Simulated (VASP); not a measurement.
A run of VASP 6.6.1 is set up as follows.

INCAR

```
PREC = Accurate ; ENCUT = 600
EDIFF = 1E-6 ; ISMEAR = -1
SIGMA = 0.05 ; LREAL = F
LASPH = T ; NELM = 200
ALGO = Normal ; ISIF = 2
LWAVE = F ; LCHARG = F
ISPIN = 2 ; MAGMOM = 0.76 0
LORBIT = 11 ; NUPDOWN = 0.76
LMAXMIX = 4 ; LDAU = T
LDAUTYPE = 2 ; LDAUL = 2 -1
LDAUU = 5.3 0 ; LDAUJ = 0 0
LDAUPRINT = 1 ; GGA = PE
NBANDS = 18 ; GGA_COMPAT = F
```

File KPOINTS:

```
Automatic mesh
0
Gamma
  9 9 9
```

The input POSCAR:

```
FeO
1.0
    0.0000000000      2.1660000000      2.1660000000
    2.1660000000      0.0000000000      2.1660000000
    2.1660000000      2.1660000000      0.0000000000
Fe O
1 1
Direct
    0.0000000000      0.0000000000      0.0000000000
    0.5000000000      0.5000000000      0.5000000000
```

Potentials or basis: VASP PAW PBE potentials, release 64 (Fe, O).

The run is started by

```sh
$ cat potpaw_PBE.64/Fe/POTCAR potpaw_PBE.64/O/POTCAR > POTCAR
$ mpirun -np 1 vasp_std > vasp.out
```

Problem. Predict the pressure.

Solution. -20.5 GPa.

Eigenvalues of the final occupation matrices:
```csv
site,spin,trace,eigenvalues
site 1 d,1,3.57,0.34 0.34 0.97 0.97 0.97
site 1 d,2,2.74,0.10 0.10 0.85 0.85 0.85
```

Caveat: the cell stands under tension; the total moment is fixed, so each spin has its own Fermi level and the state may be an excited one; a cell with one magnetic atom can't hold antiferromagnetic order, which such compounds often take. The state reached can hang on the start; a lower one may exist.

The PBE+U single point behind this (2 atoms in its input) took 39 s of wall time on one MPI rank of Intel Xeon (Emerald Rapids). The host was shared, so the time is rough.
